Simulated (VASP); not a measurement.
# Ca3Y2 (Pm-3m) in VASP: a series of runs

Runs on Ca3Y2. Level: PBE. Tasks: single point.

Program: VASP 6.6.1. These are calculated values, not measurements. Logs are shortened: lines on timing, memory, paths and dates and some standing lists are left out, and cuts for length are marked.

**1. The cell of the first run**

Symmetry: Pm-3m, No. 221, cubic system. The conventional cell has a = 5.774 Å, b = 5.774 Å, c = 5.774 Å, α = 90.00°, β = 90.00°, γ = 90.00°. Ca (site symmetry 4/mmm) has 2 Y at 2.89 Å within 3.8 Å. Y (site symmetry m-3m) has 6 Ca at 2.89 Å within 3.8 Å. Y (site symmetry m-3m) has 12 Ca at 4.08 Å and 8 Y at 5.00 Å within 5.4 Å.

The cell was generated, and may not be a known phase.

**2. Single point, PBE**

Input file INCAR:

```
PREC     = Accurate       # precision mode
ENCUT    = 500            # plane-wave cutoff, eV
EDIFF    = 1E-6           # SCF threshold, eV
ISMEAR   = 0              # smearing method
SIGMA    = 0.2            # smearing width, eV
LREAL    = F              # projectors in reciprocal space
LASPH    = T              # aspherical terms in the spheres
NELM     = 120            # most SCF steps
ALGO     = Normal         # electronic algorithm
ISIF     = 2              # what is computed and relaxed
LWAVE    = F              # write WAVECAR
LCHARG   = T              # write CHGCAR
GGA      = PE             # functional
LELF     = T              # ELF
LVHAR    = T            
NBANDS   = 34             # bands
GGA_COMPAT= F
```

Input file KPOINTS:

```
regular mesh
0
Gamma
  3 3 3
```

Input file POSCAR:

```
Ca3Y2
1.0
    5.7740988895      0.0000000000      0.0000000000
    0.0000000000      5.7740988895      0.0000000000
    0.0000000000      0.0000000000      5.7740988895
Ca Y
3 2
Direct
    0.5000000000      0.0000000000      0.0000000000
    0.0000000000      0.5000000000      0.0000000000
    0.0000000000      0.0000000000      0.5000000000
    0.0000000000      0.0000000000      0.0000000000
    0.5000000000      0.5000000000      0.5000000000
```

Potentials or basis: VASP PAW PBE potentials, release 64 (Ca_sv, Y_sv).

Launch:

```
$ cat potpaw_PBE.64/Ca_sv/POTCAR potpaw_PBE.64/Y_sv/POTCAR > POTCAR
$ mpirun -np 1 vasp_std > vasp.out
```

OUTCAR:

```text
PREC = Accurate
   ENCUT = 500
   EDIFF = 1E-6
   ISMEAR = 0
   LREAL = F
   LASPH = T
   NELM = 120
   ISIF = 2
   GGA = PE

 ion  position               nearest neighbor table
   1  0.500  0.000  0.000-   4 2.89   4 2.89
   2  0.000  0.500  0.000-   4 2.89   4 2.89
   3  0.000  0.000  0.500-   4 2.89   4 2.89
   4  0.000  0.000  0.000-   1 2.89   2 2.89   3 2.89   3 2.89   2 2.89   1 2.89
   5  0.500  0.500  0.500-

  LATTYP: Found a simple cubic cell.
 ALAT       =     5.7740988895

  Lattice vectors:

 A1 = (   5.7740988895,   0.0000000000,   0.0000000000)
 A2 = (   0.0000000000,   5.7740988895,   0.0000000000)
 A3 = (   0.0000000000,   0.0000000000,   5.7740988895)

Analysis of symmetry for initial positions (statically):
=====================================================================
 Subroutine PRICEL returns:
 Original cell was already a primitive cell.

 Routine SETGRP: Setting up the symmetry group for a
 simple cubic supercell.

 Subroutine GETGRP returns: Found 48 space group operations
 (whereof 48 operations were pure point group operations)
 out of a pool of 48 trial point group operations.

The static configuration has the point symmetry O_h .

Analysis of symmetry for dynamics (positions and initial velocities):
=====================================================================
 Subroutine PRICEL returns:
 Original cell was already a primitive cell.

 Routine SETGRP: Setting up the symmetry group for a
 simple cubic supercell.

 Subroutine GETGRP returns: Found 48 space group operations
 (whereof 48 operations were pure point group operations)
 out of a pool of 48 trial point group operations.

The dynamic configuration has the point symmetry O_h .

 Subroutine INISYM returns: Found 48 space group operations
 (whereof 48 operations are pure point group operations),
 and found     1 'primitive' translations

----------------------------------------------------------------------------------------

                                     Primitive cell

  volume of cell :     192.5097

  direct lattice vectors                    reciprocal lattice vectors
     5.774098890  0.000000000  0.000000000     0.173187197  0.000000000  0.000000000
     0.000000000  5.774098890  0.000000000     0.000000000  0.173187197  0.000000000
     0.000000000  0.000000000  5.774098890     0.000000000  0.000000000  0.173187197

  length of vectors
     5.774098890  5.774098890  5.774098890     0.173187197  0.173187197  0.173187197

  position of ions in fractional coordinates (direct lattice)
     0.500000000  0.000000000  0.000000000
     0.000000000  0.500000000  0.000000000
     0.000000000  0.000000000  0.500000000
     0.000000000  0.000000000  0.000000000
     0.500000000  0.500000000  0.500000000

  ion indices of the primitive-cell ions
   primitive index   ion index
                 1           1
                 2           2
                 3           3
                 4           4
                 5           5

----------------------------------------------------------------------------------------

 KPOINTS: regular mesh

Automatic generation of k-mesh.
 Grid dimensions read from file:
 generate k-points for:    3    3    3

 Generating k-lattice:

  Cartesian coordinates                     Fractional coordinates (reciprocal lattice)
     0.057729066  0.000000000  0.000000000     0.333333333  0.000000000  0.000000000
     0.000000000  0.057729066  0.000000000     0.000000000  0.333333333  0.000000000
     0.000000000  0.000000000  0.057729066     0.000000000  0.000000000  0.333333333

  Length of vectors
     0.057729066  0.057729066  0.057729066

  Shift w.r.t. Gamma in fractional coordinates (k-lattice)
     0.000000000  0.000000000  0.000000000

 Subroutine IBZKPT returns following result:
 ===========================================

 Found      4 irreducible k-points:

 Following reciprocal coordinates:
            Coordinates               Weight
  0.000000  0.000000  0.000000      1.000000
  0.333333  0.000000  0.000000      6.000000
  0.333333  0.333333  0.000000     12.000000
  0.333333  0.333333  0.333333      8.000000
   k-points           NKPTS =      4   k-points in BZ     NKDIM =      4   number of bands    NBANDS=     34
   number of dos      NEDOS =    301   number of ions     NIONS =      5
   total plane-waves  NPLWV =  74088
   dimension x,y,z NGX =    42 NGY =   42 NGZ =   42
   dimension x,y,z NGXF=    84 NGYF=   84 NGZF=   84
   ions per type =               3   2
   NGX,Y,Z   is equivalent  to a cutoff of  12.09, 12.09, 12.09 a.u.
   NGXF,Y,Z  is equivalent  to a cutoff of  24.19, 24.19, 24.19 a.u.
 SYSTEM =  unknown system
   PREC   = accura    normal or accurate (medium, high low for compatibility)
   ISTART =      0    job   : 0-new  1-cont  2-samecut
   ICHARG =      2    charge: 1-file 2-atom 10-const
   ISPIN  =      1    spin polarized calculation?
   LNONCOLLINEAR =      F non collinear calculations
   LSORBIT =      F    spin-orbit coupling
   LASPH  =      T    aspherical Exc in radial PAW
   ENCUT  =  500.0 eV  36.75 Ry    6.06 a.u.  10.53 10.53 10.53*2*pi/ulx,y,z
   NELM   =    120;   NELMIN=  2; NELMDL= -5     # of ELM steps
   EDIFF  = 0.1E-05   stopping-criterion for ELM
   LREAL  =      F    real-space projection
   EDIFFG = 0.1E-04   stopping-criterion for IOM
   NSW    =      0    number of steps for IOM
   IBRION =     -1    ionic relax: 0-MD 1-quasi-New 2-CG
   NFREE  =      0    steps in history (QN), initial steepest desc. (CG)
   ISIF   =      2    stress and relaxation
   ISYM   =      2    0-nonsym 1-usesym 2-fastsym
   POTIM  = 0.5000    time-step for ionic-motion
   TEBEG  =    0.0;   TEEND  =   0.0 temperature during run
   PSTRESS=    0.0 pullay stress
   NELECT =      52.0000    total number of electrons
   NUPDOWN=      -1.0000    fix difference up-down
   EMIN   =  10.00;   EMAX   =-10.00  energy-range for DOS
   EFERMI =   0.00;   METHOD = LEGACY
   ISMEAR =     0;   SIGMA  =   0.20  broadening in eV -4-tet -1-fermi 0-gaus
   EFERMI_NEDOS =   21; number of points for ismear=-14 and -15
   IALGO  =     38    algorithm
   IMIX   =      4    mixing-type and parameters
     AMIX     =   0.40;   BMIX     =  1.00
     AMIX_MAG =   1.60;   BMIX_MAG =  1.00
  volume/ion in A,a.u.               =      38.50       259.82
  Fermi-wavevector in a.u.,A,eV,Ry     =   1.058258  1.999818 15.237312  1.119911
  Thomas-Fermi vector in A             =   2.193561
   LORBIT       =      0    0 simple, 1 ext, 2 COOP (PROOUT), +10 PAW based schemes
   GGA     = PE    functional components
   LHFCALC =     F    Hartree Fock is set to
   AEXX    =    0.0000 exact exchange contribution
   IVDW    =     0    specifies the selected vdW correction
   LEPSILON=     F    determine dielectric tensor
   LRPA    =     F    only Hartree local field effects (RPA)
 non-spin polarized calculation
 Gauss-broadening in eV      SIGMA  =   0.20
  energy-cutoff  :      500.00
  volume of cell :      192.51
 maximum number of plane-waves:      4945
 NGX is ok and might be reduce to    42

 number of electron      52.0000013 magnetization

 Free energy of the ion-electron system (eV)
  ---------------------------------------------------
  ext. energy  EPLUGINS =         0.00000000
  ---------------------------------------------------
  free energy    TOTEN  =       -14.65924814 eV

  energy without entropy =      -14.63133599  energy(sigma->0) =      -14.64529206

 E-fermi :   1.9036     XC(G=0):  -8.2364

 val. band max:        1.8589910609   @ k =   0.0000   0.0000   0.0000
 cond. band min:       2.2209591849   @ k =   0.3333   0.3333   0.3333
 fundamental gap:      0.3619681240
 Fermi energy:         1.9035624748

 k-point     1 :       0.0000    0.0000    0.0000
  band No.  band energies     occupation
      1     -42.3712      2.00000
      2     -40.5353      2.00000
      3     -39.1794      2.00000
      4     -39.1794      2.00000
      5     -39.1638      2.00000
      6     -22.2494      2.00000
[... 26 lines left out ...]
     33       3.2026      0.00000
     34       3.2026      0.00000

 k-point     2 :       0.3333    0.0000    0.0000
  band No.  band energies     occupation
      1     -42.3712      2.00000
      2     -40.5307      2.00000
      3     -39.1820      2.00000
      4     -39.1794      2.00000
      5     -39.1680      2.00000
      6     -22.2496      2.00000
[... 26 lines left out ...]
     33       3.4540      0.00000
     34       3.9919      0.00000

 k-point     3 :       0.3333    0.3333    0.0000
  band No.  band energies     occupation
      1     -42.3712      2.00000
      2     -40.5261      2.00000
      3     -39.1823      2.00000
      4     -39.1815      2.00000
      5     -39.1723      2.00000
      6     -22.2498      2.00000
[... 26 lines left out ...]
     33       3.4029      0.00000
     34       3.4974      0.00000

 k-point     4 :       0.3333    0.3333    0.3333
  band No.  band energies     occupation
      1     -42.3712      2.00000
      2     -40.5214      2.00000
      3     -39.1823      2.00000
      4     -39.1823      2.00000
      5     -39.1783      2.00000
      6     -22.2499      2.00000
[... 26 lines left out ...]
     33       3.5028      0.00000
     34       3.9420      0.00000

------------------------ aborting loop because EDIFF is reached ----------------------------------------

  FORCE on cell =-STRESS in cart. coord.  units (eV):
  Direction    XX          YY          ZZ          XY          YZ          ZX
  --------------------------------------------------------------------------------------
  -------------------------------------------------------------------------------------
  Total        0.3969820      0.3969820      0.3969820      0.0000000     -0.0000000      0.0000000
  in kB        3.3039140      3.3039140      3.3039140      0.0000000     -0.0000000      0.0000000
  external PRESSURE =       3.3039140 kB  Pullay stress =       0.0000000 kB

 VOLUME and BASIS-vectors are now :
 -----------------------------------------------------------------------------
  energy-cutoff  :      500.00
  volume of cell :      192.51
      direct lattice vectors                 reciprocal lattice vectors
     5.774098890  0.000000000  0.000000000     0.173187197  0.000000000  0.000000000
     0.000000000  5.774098890  0.000000000     0.000000000  0.173187197  0.000000000
     0.000000000  0.000000000  5.774098890     0.000000000  0.000000000  0.173187197

 POSITION                                       TOTAL-FORCE (eV/Angst)
 -----------------------------------------------------------------------------------
      2.88705      0.00000      0.00000         0.000000      0.000000      0.000000
      0.00000      2.88705      0.00000         0.000000      0.000000      0.000000
      0.00000      0.00000      2.88705         0.000000      0.000000      0.000000
      0.00000      0.00000      0.00000         0.000000      0.000000      0.000000
      2.88705      2.88705      2.88705         0.000000      0.000000      0.000000
 -----------------------------------------------------------------------------------
    total drift:                                0.000000      0.000000     -0.000000

  FREE ENERGIE OF THE ION-ELECTRON SYSTEM (eV)
  ---------------------------------------------------
  free  energy   TOTEN  =       -14.6592481374 eV

  energy  without entropy=      -14.6313359920  energy(sigma->0) =      -14.64529206
```

It took 57 s on 1 thread of Intel Xeon 8481C, shared host; peak memory 0.26 GiB.

Results:

```
Free energy : -14.6592 eV
Pressure    : 0.3 GPa
```

Caveat: the k points lie up to 0.36 Å⁻¹ apart.

**3. Single point, PBE**

Input file INCAR:

```
SYSTEM = Ca3Y2
PREC     = Accurate       ! precision mode
ENCUT    = 500            ! plane-wave cutoff, eV
EDIFF    = 1E-6           ! SCF threshold, eV
ISMEAR   = 0              ! smearing method
SIGMA    = 0.2            ! smearing width, eV
LREAL    = .False.        ! projectors in reciprocal space
LASPH    = .True.         ! aspherical terms in the spheres
NELM     = 120            ! most SCF steps
ALGO     = Normal         ! electronic algorithm
ISIF     = 2              ! what is computed and relaxed
LWAVE    = .False.        ! write WAVECAR
LCHARG   = .True.         ! write CHGCAR
GGA      = PE             ! functional
LELF     = .True.         ! ELF
LVHAR    = .True.       
NBANDS   = 34             ! bands
GGA_COMPAT= .False.
```

Input file KPOINTS:

```
Automatic mesh
0
Gamma
  3 3 3
  0 0 0
```

Input file POSCAR:

```
Ca3Y2
1.0
    5.7729926432      0.0000000000      0.0000000000
    0.0000000000      5.7729926432      0.0000000000
    0.0000000000      0.0000000000      5.7729926432
Ca Y
3 2
Direct
    0.0000000000      0.5000000000      0.5000000000
    0.5000000000      0.0000000000      0.5000000000
    0.5000000000      0.5000000000      0.0000000000
    0.0000000000      0.0000000000      0.0000000000
    0.5000000000      0.5000000000      0.5000000000
```

Potentials or basis: VASP PAW PBE potentials, release 64 (Ca_sv, Y_sv).

Launch:

```
$ cat potpaw_PBE.64/Ca_sv/POTCAR potpaw_PBE.64/Y_sv/POTCAR > POTCAR
$ mpirun -np 1 vasp_std > vasp.out
```

Run time: 91 s. Hardware: 1 thread of Intel Xeon (Emerald Rapids), shared host; peak memory 0.25 GiB.

Results (log left out):

```yaml
Free_energy: -14.6590 eV
Pressure: 0.4 GPa
```

Levels at points of the mesh, in eV from the Fermi level:
| k point | band 22 | band 23 | band 24 | band 25 | band 26 | band 27 | band 28 | band 29 | band 30 | band 31 |
| --- | --- | --- | --- | --- | --- | --- | --- | --- | --- | --- |
| (0.00, 0.00, 0.00) | -0.61 | -0.61 | -0.61 | -0.60 | -0.60 | -0.04 | 0.47 | 0.47 | 1.12 | 1.12 |

Caveat: the k points lie up to 0.36 Å⁻¹ apart.
